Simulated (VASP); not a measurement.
A run of VASP 6.6.1:

The input INCAR:

```
PREC     = Accurate       # precision mode
ENCUT    = 600            # plane-wave cutoff, eV
EDIFF    = 1E-6           # SCF threshold, eV
ISMEAR   = -1             # smearing method
SIGMA    = 0.02           # smearing width, eV
LREAL    = False          # projectors in reciprocal space
LASPH    = True           # aspherical terms in the spheres
NELM     = 120            # most SCF steps
ALGO     = Normal         # electronic algorithm
ISIF     = 2              # what is computed and relaxed
LWAVE    = False          # write WAVECAR
LCHARG   = False          # write CHGCAR
GGA      = PE             # functional
NBANDS   = 36             # bands
GGA_COMPAT= False
```

Contents of KPOINTS:

```
regular mesh
0
Gamma
  8 4 6
```

POSCAR

```
AlGaN2
1.0
    3.1346196861      0.0000000000      0.0000000000
    0.0000000000      6.2702748783      0.0000000000
    0.0000000000      0.0000000000      4.4328902441
Al N Ga
2 4 2
Direct
    0.0000000000      0.6221819137     -0.0005149541
    0.5000000000      0.3778180863      0.4994850459
    0.5000000000      0.6183183241      0.7581730525
    0.0000000000      0.3816816759      0.2581730525
    0.5000000000      0.1310043333      0.7417987144
    0.0000000000      0.8689956667      0.2417987144
    0.0000000000      0.1277942226      0.0005431872
    0.5000000000      0.8722057774      0.5005431872
```

Potentials or basis: VASP PAW PBE potentials, release 64 (Al, N, Ga_d).

The run is started by

```bash
$ cat potpaw_PBE.64/Al/POTCAR potpaw_PBE.64/N/POTCAR potpaw_PBE.64/Ga_d/POTCAR > POTCAR
$ mpirun -np 1 vasp_std > vasp.out
```

Hardware: 1 thread of Oxide Virtual Turin-like Processor, on a shared host.

Q: Estimate the wall time of this run.

A: Wall time 2.7 min on 1 thread of Oxide Virtual Turin-like Processor, on a shared host, peak memory 0.3 GiB. Counts: scf iterations 15, k points 60.
